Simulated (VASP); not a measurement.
# RbPd (P2_1/m) in VASP: notebook

The runs below take RbPd through single point, relaxation of cell and atoms, with PBE.

Everything below comes from runs of VASP 6.6.1. Logs are shortened: lines on timing, memory, paths and dates and some standing lists are left out, and cuts for length are marked.

### Step 1. The cell of the first run

The structure is monoclinic, space group P2_1/m (No. 11). The conventional cell has a = 4.939 Å, b = 4.318 Å, c = 6.782 Å, α = 90.00°, β = 95.33°, γ = 90.00°. Within 4.5 Å of Rb (site symmetry m) lie 6 Pd at 3.42 to 3.49 Å and 6 Rb at 3.94 to 4.32 Å. Pd (site symmetry m) has 2 Pd at 2.52 Å and 6 Rb at 3.42 to 3.49 Å within 3.5 Å.

### Step 2. Single point, PBE

INCAR

```
PREC = Accurate
ENCUT = 500
EDIFF = 1E-6
ISMEAR = 0
SIGMA = 0.1
LREAL = F
LASPH = T
NELM = 120
ALGO = Normal
ISIF = 2
LWAVE = F
LCHARG = F
GGA = PE
NBANDS = 27
GGA_COMPAT = F
```

KPOINTS

```
Automatic mesh
0
Gamma
  4 4 4
```

POSCAR

```
RbPd
1.0
    4.9389979650      0.0000000000      0.0000000000
    0.0000000000      4.3184234887      0.0000000000
   -0.6295594266      0.0000000000      6.7525571045
Rb Pd
2 2
Direct
    0.0416814520      0.2500000000      0.7613222156
    0.9583185480      0.7500000000      0.2386777844
    0.4855723106      0.2500000000      0.4032143450
    0.5144276894      0.7500000000      0.5967856550
```

Potentials or basis: VASP PAW PBE potentials, release 64 (Rb_sv, Pd).

The run is started by

```
$ cat potpaw_PBE.64/Rb_sv/POTCAR potpaw_PBE.64/Pd/POTCAR > POTCAR
$ mpirun -np 1 vasp_std > vasp.out
```

OUTCAR:

```text
PREC = Accurate
   ENCUT = 500
   EDIFF = 1E-6
   ISMEAR = 0
   LREAL = F
   LASPH = T
   NELM = 120
   ISIF = 2
   GGA = PE

 ion  position               nearest neighbor table
   1  0.042  0.250  0.761-   3 3.42   4 3.44   4 3.44   4 3.49   4 3.49   3 3.49   2 3.94   2 3.94
                             2 4.14   2 4.14   2 5.74   2 5.74
   2  0.958  0.750  0.239-   4 3.42   3 3.44   3 3.44   3 3.49   3 3.49   4 3.49   1 3.94   1 3.94
                             1 4.14   1 4.14   1 5.74   1 5.74
   3  0.486  0.250  0.403-   4 2.52   4 2.52   1 3.42   2 3.44   2 3.44   2 3.49   2 3.49   1 3.49

   4  0.514  0.750  0.597-   3 2.52   3 2.52   2 3.42   1 3.44   1 3.44   1 3.49   1 3.49   2 3.49

  LATTYP: Found a simple monoclinic cell.
 ALAT       =     4.9389979650
 B/A-ratio  =     0.8743521498
 C/A-ratio  =     1.3731209102
 COS(beta)  =    -0.0928301609

  Lattice vectors:

 A1 = (   4.9389979650,   0.0000000000,   0.0000000000)
 A2 = (   0.0000000000,   4.3184234887,   0.0000000000)
 A3 = (  -0.6295594266,   0.0000000000,   6.7525571045)

Analysis of symmetry for initial positions (statically):
=====================================================================
 Subroutine PRICEL returns:
 Original cell was already a primitive cell.

 Routine SETGRP: Setting up the symmetry group for a
 simple monoclinic supercell.

 Subroutine GETGRP returns: Found  4 space group operations
 (whereof  2 operations were pure point group operations)
 out of a pool of  4 trial point group operations.

The static configuration has the point symmetry S_2 .
 The point group associated with its full space group is C_2h.

Analysis of symmetry for dynamics (positions and initial velocities):
=====================================================================
 Subroutine PRICEL returns:
 Original cell was already a primitive cell.

 Routine SETGRP: Setting up the symmetry group for a
 simple monoclinic supercell.

 Subroutine GETGRP returns: Found  4 space group operations
 (whereof  2 operations were pure point group operations)
 out of a pool of  4 trial point group operations.

The dynamic configuration has the point symmetry S_2 .
 The point group associated with its full space group is C_2h.

 Subroutine INISYM returns: Found  4 space group operations
 (whereof  2 operations are pure point group operations),
 and found     1 'primitive' translations

----------------------------------------------------------------------------------------

                                     Primitive cell

  volume of cell :     144.0232

  direct lattice vectors                    reciprocal lattice vectors
     4.938997965  0.000000000  0.000000000     0.202470219  0.000000000  0.018876854
     0.000000000  4.318423489  0.000000000     0.000000000  0.231565988  0.000000000
    -0.629559427  0.000000000  6.752557105     0.000000000  0.000000000  0.148092046

  length of vectors
     4.938997965  4.318423489  6.781841381     0.203348286  0.231565988  0.148092046

  position of ions in fractional coordinates (direct lattice)
     0.041681452  0.250000000  0.761322216
     0.958318548  0.750000000  0.238677784
     0.485572311  0.250000000  0.403214345
     0.514427689  0.750000000  0.596785655

  ion indices of the primitive-cell ions
   primitive index   ion index
                 1           1
                 2           2
                 3           3
                 4           4

----------------------------------------------------------------------------------------

 KPOINTS: Automatic mesh

Automatic generation of k-mesh.
 Grid dimensions read from file:
 generate k-points for:    4    4    4

 Generating k-lattice:

  Cartesian coordinates                     Fractional coordinates (reciprocal lattice)
     0.050617555  0.000000000  0.004719214     0.250000000  0.000000000  0.000000000
     0.000000000  0.057891497  0.000000000     0.000000000  0.250000000  0.000000000
     0.000000000  0.000000000  0.037023012     0.000000000  0.000000000  0.250000000

  Length of vectors
     0.050837071  0.057891497  0.037023012

  Shift w.r.t. Gamma in fractional coordinates (k-lattice)
     0.000000000  0.000000000  0.000000000

 Subroutine IBZKPT returns following result:
 ===========================================

 Found     30 irreducible k-points:

 Following reciprocal coordinates:
            Coordinates               Weight
  0.000000  0.000000  0.000000      1.000000
  0.250000  0.000000 -0.000000      2.000000
  0.500000  0.000000 -0.000000      1.000000
  0.000000  0.250000  0.000000      2.000000
  0.250000  0.250000 -0.000000      4.000000
  0.500000  0.250000 -0.000000      2.000000
[... 16 lines left out ...]
  0.250000  0.000000  0.500000      2.000000
  0.500000  0.000000  0.500000      1.000000
 [... further k-points ...]
   k-points           NKPTS =     30   k-points in BZ     NKDIM =     30   number of bands    NBANDS=     27
   number of dos      NEDOS =    301   number of ions     NIONS =      4
   total plane-waves  NPLWV =  57600
   dimension x,y,z NGX =    36 NGY =   32 NGZ =   50
   dimension x,y,z NGXF=    72 NGYF=   64 NGZF=  100
   ions per type =               2   2
   NGX,Y,Z   is equivalent  to a cutoff of  12.12, 12.32, 12.26 a.u.
   NGXF,Y,Z  is equivalent  to a cutoff of  24.24, 24.64, 24.51 a.u.
 SYSTEM =  unknown system
   PREC   = accura    normal or accurate (medium, high low for compatibility)
   ISTART =      0    job   : 0-new  1-cont  2-samecut
   ICHARG =      2    charge: 1-file 2-atom 10-const
   ISPIN  =      1    spin polarized calculation?
   LNONCOLLINEAR =      F non collinear calculations
   LSORBIT =      F    spin-orbit coupling
   LASPH  =      T    aspherical Exc in radial PAW
   ENCUT  =  500.0 eV  36.75 Ry    6.06 a.u.   9.00  7.87 12.36*2*pi/ulx,y,z
   NELM   =    120;   NELMIN=  2; NELMDL= -5     # of ELM steps
   EDIFF  = 0.1E-05   stopping-criterion for ELM
   LREAL  =      F    real-space projection
   EDIFFG = 0.1E-04   stopping-criterion for IOM
   NSW    =      0    number of steps for IOM
   IBRION =     -1    ionic relax: 0-MD 1-quasi-New 2-CG
   NFREE  =      0    steps in history (QN), initial steepest desc. (CG)
   ISIF   =      2    stress and relaxation
   ISYM   =      2    0-nonsym 1-usesym 2-fastsym
   POTIM  = 0.5000    time-step for ionic-motion
   TEBEG  =    0.0;   TEEND  =   0.0 temperature during run
   PSTRESS=    0.0 pullay stress
   NELECT =      38.0000    total number of electrons
   NUPDOWN=      -1.0000    fix difference up-down
   EMIN   =  10.00;   EMAX   =-10.00  energy-range for DOS
   EFERMI =   0.00;   METHOD = LEGACY
   ISMEAR =     0;   SIGMA  =   0.10  broadening in eV -4-tet -1-fermi 0-gaus
   EFERMI_NEDOS =   21; number of points for ismear=-14 and -15
   IALGO  =     38    algorithm
   IMIX   =      4    mixing-type and parameters
     AMIX     =   0.40;   BMIX     =  1.00
     AMIX_MAG =   1.60;   BMIX_MAG =  1.00
  volume/ion in A,a.u.               =      36.01       242.98
  Fermi-wavevector in a.u.,A,eV,Ry     =   1.050006  1.984224 15.000604  1.102513
  Thomas-Fermi vector in A             =   2.184992
   LORBIT       =      0    0 simple, 1 ext, 2 COOP (PROOUT), +10 PAW based schemes
   GGA     = PE    functional components
   LHFCALC =     F    Hartree Fock is set to
   AEXX    =    0.0000 exact exchange contribution
   IVDW    =     0    specifies the selected vdW correction
   LEPSILON=     F    determine dielectric tensor
   LRPA    =     F    only Hartree local field effects (RPA)
 non-spin polarized calculation
 Gauss-broadening in eV      SIGMA  =   0.10
  energy-cutoff  :      500.00
  volume of cell :      144.02
 maximum number of plane-waves:      3692
   NGX = 19   NGY = 15   NGZ = 25

 number of electron      38.0000002 magnetization

 Free energy of the ion-electron system (eV)
  ---------------------------------------------------
  ext. energy  EPLUGINS =         0.00000000
  ---------------------------------------------------
  free energy    TOTEN  =       -11.40992632 eV

  energy without entropy =      -11.39934389  energy(sigma->0) =      -11.40463511

 E-fermi :   2.2067     XC(G=0):  -7.9944

 val. band max:        2.1754195352   @ k =   0.0000   0.5000   0.0000
 cond. band min:       2.2215020269   @ k =   0.2500   0.0000   0.2500
 fundamental gap:      0.0460824917
 Fermi energy:         2.2067126985

 k-point     1 :       0.0000    0.0000    0.0000
  band No.  band energies     occupation
      1     -25.5437      2.00000
      2     -25.4912      2.00000
      3     -10.0113      2.00000
      4      -9.6562      2.00000
      5      -9.6018      2.00000
      6      -9.5249      2.00000
[... 19 lines left out ...]
     26       7.5755      0.00000
     27       7.7696      0.00000

 k-point     2 :       0.2500    0.0000   -0.0000
  band No.  band energies     occupation
      1     -25.5422      2.00000
      2     -25.4904      2.00000
      3     -10.0019      2.00000
      4      -9.6623      2.00000
      5      -9.6568      2.00000
      6      -9.5561      2.00000
[... 19 lines left out ...]
     26       7.3679      0.00000
     27       7.8158      0.00000

 k-point     3 :       0.5000    0.0000   -0.0000
  band No.  band energies     occupation
      1     -25.5408      2.00000
      2     -25.4896      2.00000
      3      -9.9924      2.00000
      4      -9.7212      2.00000
      5      -9.6574      2.00000
      6      -9.5866      2.00000
[... 19 lines left out ...]
     26       7.3971      0.00000
     27       8.4138      0.00000

 k-point     4 :       0.0000    0.2500    0.0000
  band No.  band energies     occupation
      1     -25.5303      2.00000
      2     -25.4931      2.00000
      3      -9.9232      2.00000
      4      -9.7647      2.00000
      5      -9.6474      2.00000
      6      -9.5791      2.00000
[... 19 lines left out ...]
     26       7.3507      0.00000
     27       7.4182      0.00000
[... 516 lines left out ...]
      4      -9.7140      2.00000
      5      -9.6002      2.00000
      6      -9.5668      2.00000
[... 19 lines left out ...]
     26       6.9882      0.00000
     27       7.5419      0.00000

 k-point    23 :       0.2500    0.0000    0.5000
  band No.  band energies     occupation
      1     -25.5247      2.00000
      2     -25.5082      2.00000
      3      -9.8005      2.00000
      4      -9.7094      2.00000
      5      -9.6052      2.00000
      6      -9.5977      2.00000
[... 19 lines left out ...]
     26       6.9186      0.00000
     27       7.8046      0.00000

 k-point    24 :       0.5000    0.0000    0.5000
  band No.  band energies     occupation
      1     -25.5237      2.00000
      2     -25.5070      2.00000
      3      -9.8058      2.00000
      4      -9.7051      2.00000
      5      -9.6386      2.00000
      6      -9.6297      2.00000
[... 19 lines left out ...]
     26       7.1216      0.00000
     27       7.9900      0.00000

 [... further k-points ...]

------------------------ aborting loop because EDIFF is reached ----------------------------------------

  FORCE on cell =-STRESS in cart. coord.  units (eV):
  Direction    XX          YY          ZZ          XY          YZ          ZX
  --------------------------------------------------------------------------------------
  -------------------------------------------------------------------------------------
  Total        0.2520452      2.8292416      0.4501733      0.0000000      0.0000000     -0.5298144
  in kB        2.8038626     31.4737339      5.0079266      0.0000000      0.0000000     -5.8938895
  external PRESSURE =      13.0951744 kB  Pullay stress =       0.0000000 kB

 VOLUME and BASIS-vectors are now :
 -----------------------------------------------------------------------------
  energy-cutoff  :      500.00
  volume of cell :      144.02
      direct lattice vectors                 reciprocal lattice vectors
     4.938997965  0.000000000  0.000000000     0.202470219  0.000000000  0.018876854
     0.000000000  4.318423489  0.000000000     0.000000000  0.231565988  0.000000000
    -0.629559427  0.000000000  6.752557105     0.000000000  0.000000000  0.148092046

 POSITION                                       TOTAL-FORCE (eV/Angst)
 -----------------------------------------------------------------------------------
     -0.27343      1.07961      5.14087         0.048989     -0.000000     -0.047648
      4.58287      3.23882      1.61169        -0.048989     -0.000000      0.047648
      2.14439      1.07961      2.72273        -0.009500      0.000000      0.000025
      2.16505      3.23882      4.02983         0.009500     -0.000000     -0.000025
 -----------------------------------------------------------------------------------
    total drift:                                0.000000      0.000000     -0.000000

  FREE ENERGIE OF THE ION-ELECTRON SYSTEM (eV)
  ---------------------------------------------------
  free  energy   TOTEN  =       -11.4099263172 eV

  energy  without entropy=      -11.3993438929  energy(sigma->0) =      -11.40463511
```

It took 46 s on 1 thread of Intel Xeon 6975P-C (Granite Rapids), shared host; peak memory 0.27 GiB.

What came out:

* Free energy: -11.4099 eV
* Pressure: 1.3 GPa
* Largest force: 0.068 eV/Å
* Band gap on the k mesh: zero (bands 19 and 20 overlap by 1.13 eV)

Forces in eV/Å, atoms in the order of the input:
```
Rb   0.049  0.000 -0.048
Rb  -0.049  0.000  0.048
Pd  -0.009  0.000  0.000
Pd   0.009  0.000  0.000
```

Stress tensor (GPa, compression positive):
```
 0.28  0.00 -0.59
 0.00  3.15  0.00
-0.59  0.00  0.50
```

Caveat: the k points lie up to 0.36 Å⁻¹ apart, too coarse for converged energies and pressures of a metal.

### Step 3. Relaxation of cell and atoms, PBE

INCAR

```
SYSTEM = RbPd
PREC = Accurate
ENCUT = 500
EDIFF = 1E-7
ISMEAR = 0
SIGMA = 0.1
LREAL = .False.
LASPH = .True.
NELM = 120
ALGO = Normal
ISIF = 3
LWAVE = .False.
LCHARG = .False.
GGA = PE
IBRION = 2
NSW = 90
EDIFFG = -0.04
GGA_COMPAT = .False.
NELMIN = 4
```

KPOINTS

```
regular mesh
0
Gamma
  4 4 4
  0 0 0
```

POSCAR is that of step 2.

Potentials or basis: VASP PAW PBE potentials, release 64 (Rb_sv, Pd).

The run is started by

```
$ cat potpaw_PBE.64/Rb_sv/POTCAR potpaw_PBE.64/Pd/POTCAR > POTCAR
$ mpirun -np 1 vasp_std > vasp.out
```

OUTCAR:

```text
SYSTEM = RbPd
   PREC = Accurate
   ENCUT = 500
   EDIFF = 1E-7
   ISMEAR = 0
   LREAL = .False.
   LASPH = .True.
   NELM = 120
   ISIF = 3
   GGA = PE
   IBRION = 2
   NSW = 90
   EDIFFG = -0.04
   NELMIN = 4

 ion  position               nearest neighbor table
   1  0.042  0.250  0.761-   3 3.42   4 3.44   4 3.44   4 3.49   4 3.49   3 3.49   2 3.94   2 3.94
                             2 4.14   2 4.14   2 5.74   2 5.74
   2  0.958  0.750  0.239-   4 3.42   3 3.44   3 3.44   3 3.49   3 3.49   4 3.49   1 3.94   1 3.94
                             1 4.14   1 4.14   1 5.74   1 5.74
   3  0.486  0.250  0.403-   4 2.52   4 2.52   1 3.42   2 3.44   2 3.44   2 3.49   2 3.49   1 3.49

   4  0.514  0.750  0.597-   3 2.52   3 2.52   2 3.42   1 3.44   1 3.44   1 3.49   1 3.49   2 3.49

  LATTYP: Found a simple monoclinic cell.
 ALAT       =     4.9389979650
 B/A-ratio  =     0.8743521498
[... 388 lines left out ...]
  free energy    TOTEN  =       -11.78305286 eV

  energy without entropy =      -11.76469550  energy(sigma->0) =      -11.77387418

 E-fermi :   2.0220     XC(G=0):  -8.0584

 val. band max:        2.0028407827   @ k =   0.5000   0.0000   0.5000
 cond. band min:       2.0288486519   @ k =   0.5000   0.0000  -0.0000
 fundamental gap:      0.0260078692
 Fermi energy:         2.0220132620

 k-point     1 :       0.0000    0.0000    0.0000
  band No.  band energies     occupation
      1     -25.4750      2.00000
      2     -25.4284      2.00000
      3      -9.7780      2.00000
      4      -9.6766      2.00000
      5      -9.5963      2.00000
      6      -9.4899      2.00000
[... 613 lines left out ...]
     22       4.1209      0.00000
     23       5.3027      0.00000

 [... further k-points ...]

------------------------ aborting loop because EDIFF is reached ----------------------------------------

  FORCE on cell =-STRESS in cart. coord.  units (eV):
  Direction    XX          YY          ZZ          XY          YZ          ZX
  --------------------------------------------------------------------------------------
  -------------------------------------------------------------------------------------
  Total        0.0086131      0.0034099     -0.1070399      0.0000000      0.0000000      0.0543744
  in kB        0.0966863      0.0382780     -1.2015789      0.0000000      0.0000000      0.6103815
  external PRESSURE =      -0.3555382 kB  Pullay stress =       0.0000000 kB
[... 19 lines left out ...]
  FREE ENERGIE OF THE ION-ELECTRON SYSTEM (eV)
  ---------------------------------------------------
  free  energy   TOTEN  =       -11.7830528567 eV

  energy  without entropy=      -11.7646955041  energy(sigma->0) =      -11.77387418

 reached required accuracy - stopping structural energy minimisation
```

CONTCAR:

```text
RbPd
   1.00000000000000
     5.2074101775771160    0.0000000000000000   -0.7670116987394044
     0.0000000000000000    4.7442904731609019    0.0000000000000000
    -1.8595061717115737    0.0000000000000000    6.0510058768893744
  Rb              Pd
     2     2
Direct
     0.1506424589153003    0.2500000000000000    0.7896917482513487
     0.8493575410846994    0.7500000000000000    0.2103082517486518
     0.4531695496805839    0.2500000000000000    0.4132262067766100
     0.5468304503194156    0.7500000000000000    0.5867737932233896

  0.00000000E+00  0.00000000E+00  0.00000000E+00
  0.00000000E+00  0.00000000E+00  0.00000000E+00
  0.00000000E+00  0.00000000E+00  0.00000000E+00
  0.00000000E+00  0.00000000E+00  0.00000000E+00
```

Wall time 16 min (1 thread of Intel Xeon 6975P-C (Granite Rapids), shared host); peak memory 0.28 GiB.

What came out:

* Free energy: -11.7831 eV
* Relaxed volume: 35.68 Å³/atom
* Relaxed cell: a = 5.264 Å, b = 4.744 Å, c = 6.330 Å, α = 90.00°, β = 115.46°, γ = 90.00°
* Space group after relaxing (to 0.1 Å): P2_1/m (No. 11)
* Energy gained by relaxing: 93.3 meV/atom
* Ionic steps: 33
* Pressure after relaxing: 0.0 GPa
* Largest force after relaxing: 0.035 eV/Å
* Band gap on the k mesh: zero (bands 19 and 20 overlap by 0.51 eV)

Forces on the atoms (eV/Å):
```
Rb  -0.033  0.000  0.010
Rb   0.033  0.000 -0.010
Pd   0.018  0.000  0.022
Pd  -0.018  0.000 -0.022
```

Stress tensor (GPa, compression positive):
```
 0.01  0.00  0.06
 0.00  0.00  0.00
 0.06  0.00 -0.12
```

Step by step:
```tsv
step	energy change (eV)	largest force (eV/Å)	pressure (GPa)	volume (Å³)
1	0.0000	0.0678	1.30	144.02
2	-0.0657	0.3362	0.05	150.13
3	-0.0718	0.4591	-0.45	153.24
4	-0.1038	0.3902	-0.37	153.17
5	-0.1365	0.1971	-0.16	152.86
6	-0.1372	0.1865	-0.12	152.78
7	-0.1509	0.1889	0.23	151.77
8	-0.1525	0.1899	0.40	151.31
9	-0.1633	0.1665	0.19	153.26
10	-0.1745	0.1504	-0.24	157.92
11	-0.1879	0.1481	-0.31	158.11
12	-0.2250	0.1327	-0.49	158.56
13	-0.2716	0.0923	-0.81	158.91
14	-0.2872	0.0513	-0.58	156.61
15	-0.3026	0.1317	-0.05	152.12
16	-0.3031	0.1627	0.06	151.20
17	-0.3095	0.1347	0.05	150.31
18	-0.3232	0.1104	0.06	147.59
19	-0.3194	0.2200	0.19	141.97
20	-0.3272	0.1507	0.11	145.50
21	-0.3348	0.1382	-0.10	146.22
22	-0.3437	0.1633	-0.62	148.12
23	-0.3467	0.1547	-0.60	147.84
24	-0.3545	0.1306	-0.54	146.98
25	-0.3637	0.0891	-0.40	145.21
26	-0.3644	0.0814	-0.33	144.45
27	-0.3677	0.0813	-0.17	143.62
28	-0.3696	0.0816	0.06	142.50
29	-0.3696	0.0816	0.08	142.40
30	-0.3706	0.0736	0.06	142.46
31	-0.3727	0.0508	0.01	142.61
32	-0.3719	0.0636	-0.10	142.90
33	-0.3731	0.0349	-0.04	142.73
```

Final structure:
```
CELL_PARAMETERS angstrom
5.20741 0.00000 -0.76701
0.00000 4.74429 0.00000
-1.85951 0.00000 6.05101
ATOMIC_POSITIONS crystal
Rb 0.15064 0.25000 0.78969
Rb 0.84936 0.75000 0.21031
Pd 0.45317 0.25000 0.41323
Pd 0.54683 0.75000 0.58677
```

Caveat: the k points lie up to 0.33 Å⁻¹ apart in the final cell, too coarse for converged energies and pressures of a metal.
